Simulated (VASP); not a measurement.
# Ag (C2/m) in VASP: a series of runs, part 2 of 2

VASP 6.6.1.

## Step 3: Electric field gradients, PBEsol (shortest bond scaled by 0.7)

INCAR reads:

```
  PREC = Accurate
  ENCUT = 470
  EDIFF = 1E-8
  ISMEAR = -1
  SIGMA = 0.05
  LREAL = F
  LASPH = T
  NELM = 120
  ALGO = Normal
  ISIF = 2
  LWAVE = F
  LCHARG = F
  GGA = PS
  LEFG = T
  NBANDS = 26
  GGA_COMPAT = F
```

KPOINTS reads:

```
regular mesh
0
Gamma
  12 12 7
```

POSCAR reads:

```
Ag
1.0
    2.9222991408      0.0000000000      0.0000000000
   -1.4611495704      2.5307852934      0.0000000000
    0.0000000000      0.0000000000      4.7016618100
Ag
2
Direct
    0.2333333333      0.6166666667      0.1750000000
    0.7666666667      0.3833333333      0.8250000000
```

Potentials or basis: VASP PAW PBE potentials, release 64 (Ag_sv_GW).

Run with:

```console
$ cat potpaw_PBE.64/Ag_sv_GW/POTCAR > POTCAR
$ mpirun -np 1 vasp_std > vasp.out
```

OUTCAR:

```text
PREC = Accurate
   ENCUT = 470
   EDIFF = 1E-8
   ISMEAR = -1
   LREAL = F
   LASPH = T
   NELM = 120
   ISIF = 2
   GGA = PS

 ion  position               nearest neighbor table
   1  0.233  0.617  0.175-   2 2.03   2 2.58   2 2.58
   2  0.767  0.383  0.825-   1 2.03   1 2.58   1 2.58

  LATTYP: Found a hexagonal cell.
 ALAT       =     2.9222991408
 C/A-ratio  =     1.6088913501

  Lattice vectors:

 A1 = (   2.9222991408,   0.0000000000,   0.0000000000)
 A2 = (  -1.4611495704,   2.5307852934,   0.0000000000)
 A3 = (   0.0000000000,   0.0000000000,   4.7016618100)

Analysis of symmetry for initial positions (statically):
=====================================================================
 Subroutine PRICEL returns:
 Original cell was already a primitive cell.

 Routine SETGRP: Setting up the symmetry group for a
 hexagonal supercell.

 Subroutine GETGRP returns: Found  4 space group operations
 (whereof  4 operations were pure point group operations)
 out of a pool of 24 trial point group operations.

The static configuration has the point symmetry C_2h.

Analysis of symmetry for dynamics (positions and initial velocities):
=====================================================================
 Subroutine PRICEL returns:
 Original cell was already a primitive cell.

 Routine SETGRP: Setting up the symmetry group for a
 hexagonal supercell.

 Subroutine GETGRP returns: Found  4 space group operations
 (whereof  4 operations were pure point group operations)
 out of a pool of 24 trial point group operations.

The dynamic configuration has the point symmetry C_2h.
[... 152 lines left out ...]
 Fermi energy:         7.0474541413

 k-point     1 :       0.0000    0.0000    0.0000
  band No.  band energies     occupation
      1     -85.4026      2.00000
      2     -85.1187      2.00000
      3     -49.7234      2.00000
      4     -48.6853      2.00000
      5     -48.6831      2.00000
      6     -48.6784      2.00000
[... 685 lines left out ...]
     25      19.8650      0.00000
     26      22.6702      0.00000

 [... further k-points ...]

------------------------ aborting loop because EDIFF is reached ----------------------------------------

  FORCE on cell =-STRESS in cart. coord.  units (eV):
  Direction    XX          YY          ZZ          XY          YZ          ZX
  --------------------------------------------------------------------------------------
  -------------------------------------------------------------------------------------
  Total        8.1846436      3.2173015     19.2990483      4.3018444      5.9455031     10.2979129
  in kB      377.1195038    148.2419060    889.2320654    198.2138141    273.9478086    474.4915008
  external PRESSURE =     471.5311584 kB  Pullay stress =       0.0000000 kB

 VOLUME and BASIS-vectors are now :
 -----------------------------------------------------------------------------
  energy-cutoff  :      470.00
  volume of cell :       34.77
      direct lattice vectors                 reciprocal lattice vectors
     2.922299141  0.000000000  0.000000000     0.342196316  0.197567135  0.000000000
    -1.461149570  2.530785293  0.000000000     0.000000000  0.395134270  0.000000000
     0.000000000  0.000000000  4.701661810     0.000000000  0.000000000  0.212690755

 POSITION                                       TOTAL-FORCE (eV/Angst)
 -----------------------------------------------------------------------------------
     -0.21917      1.56065      0.82279         6.285676      3.629037     13.641328
      1.68032      0.97013      3.87887        -6.285676     -3.629037    -13.641328
 -----------------------------------------------------------------------------------
    total drift:                               -0.000000      0.000000     -0.000000

  FREE ENERGIE OF THE ION-ELECTRON SYSTEM (eV)
  ---------------------------------------------------
  free  energy   TOTEN  =         1.1378647036 eV

  energy  without entropy=        1.1417845673  energy(sigma->0) =        1.13982464

 Electric field gradients (V/A^2)
---------------------------------------------------------------------
 ion       V_xx      V_yy      V_zz      V_xy      V_xz      V_yz
---------------------------------------------------------------------
   1     -16.949   -12.511    29.460    -3.849     3.539     2.043
   2     -16.949   -12.511    29.460    -3.849     3.539     2.043
---------------------------------------------------------------------

 Electric field gradients after diagonalization (V/A^2)
 (convention: |V_zz| > |V_xx| > |V_yy|)
----------------------------------------------------------------------
 ion       V_xx      V_yy      V_zz     asymmetry (V_yy - V_xx)/ V_zz
----------------------------------------------------------------------
   1     -19.514   -10.287    29.801       0.310
   2     -19.514   -10.287    29.801       0.310
----------------------------------------------------------------------

           NMR quadrupolar parameters

 Cq : quadrupolar parameter    Cq=e*Q*V_zz/h
 eta: asymmetry parameters     (V_yy - V_xx)/ V_zz
 Q  : nuclear electric quadrupole moment in mb (millibarn)
----------------------------------------------------------------------
 ion       Cq(MHz)       eta       Q (mb)
----------------------------------------------------------------------
   1       0.072       0.310       1.000
   2       0.072       0.310       1.000
----------------------------------------------------------------------
```

stdout:

```text
POSCAR found type information on POSCAR Ag
 POSCAR found :  1 types and       2 ions
 scaLAPACK will be used
 -----------------------------------------------------------------------------
[... 27 lines left out ...]
     0.0000762     0.4012286     0.9390336     1.0611938     1.6264538     0.2316494
     0.0001049     0.4012286     0.9390336     1.0611938     1.6264538     0.2316494
     0.0001445     0.4012286     0.9390336     1.0611939     1.6264539     0.2316494

     0.0000553     4.7355881    -0.1989003   -21.1910973    -0.3445055     2.7340930
     0.0000762     4.7348349    -0.1989295   -21.1889120    -0.3445559     2.7336581
     0.0001049     4.7336218    -0.1989853   -21.1854098    -0.3446527     2.7329577
     0.0001445     4.7316757    -0.1990896   -21.1798200    -0.3448332     2.7318341
```

It took 94 s on 1 thread of Intel Xeon 6975P-C (Granite Rapids), shared host; peak memory 0.32 GiB.

Results:

```
Free energy                             : 1.1379 eV
Pressure                                : 47.2 GPa
Largest force                           : 15.452 eV/Å
Band gap on the k mesh                  : zero (bands 19 and 20 overlap by 5.76 eV)
Largest electric field gradient by atom : Ag +29.8 V/Å²
```

Forces in eV/Å, atoms in the order of the input:
```
Ag    6.286   3.629  13.641
Ag   -6.286  -3.629 -13.641
```

Electric field gradients, principal values (V/Å²):
```csv
atom,least,middle,greatest (by size)
1 Ag,-10.287,-19.514,29.801
2 Ag,-10.287,-19.514,29.801
```

Caveat: the cell differs from its parent crystal (shortest bond scaled by 0.7); atoms lie so close that the PAW spheres overlap strongly, which falsifies energies and pressures; the stress differs along the axes, from 15 to 89 GPa; without QUAD_EFG the Cq values of the log hold for a quadrupole moment of 1 mb, not for the nuclei; the PAW data sets were made with another functional, which shifts forces and pressure a little.
